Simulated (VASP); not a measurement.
A run of VASP 6.6.1 is set up as follows.

INCAR

```
ALGO = Normal ; EDIFF = 1E-8
ENCUT = 400 ; GGA = PE
GGA_COMPAT = F ; ISIF = 2
ISMEAR = -1 ; LASPH = T
LCHARG = F ; LEFG = T
LREAL = F ; LWAVE = F
NBANDS = 11 ; NELM = 120
PREC = Accurate ; SIGMA = 0.08
```

File KPOINTS:

```
k-points
0
Gamma
  19 19 19
```

The input POSCAR:

```
Pd
1.0
    0.0000000000      1.9324327464      1.9324327464
    1.9324327464      0.0000000000      1.9324327464
    1.9324327464      1.9324327464      0.0000000000
Pd
1
Direct
    0.0000000000      0.0000000000      0.0000000000
```

Potentials or basis: VASP PAW PBE potentials, release 64 (Pd).

Command:

```sh
$ cat potpaw_PBE.64/Pd/POTCAR > POTCAR
$ mpirun -np 1 vasp_std > vasp.out
```

(1) Estimate the pressure.

(2) What does it give for the band gap on the k mesh?

Answers

(1) 11.4 GPa.

(2) zero (bands 5 and 6 overlap by 1.63 eV).

Caveat: the cell stands under pressure.

Run time: the VASP run behind this needed 27 s (wall time) on one MPI rank of Intel Xeon 8481C. The host was shared with other jobs.
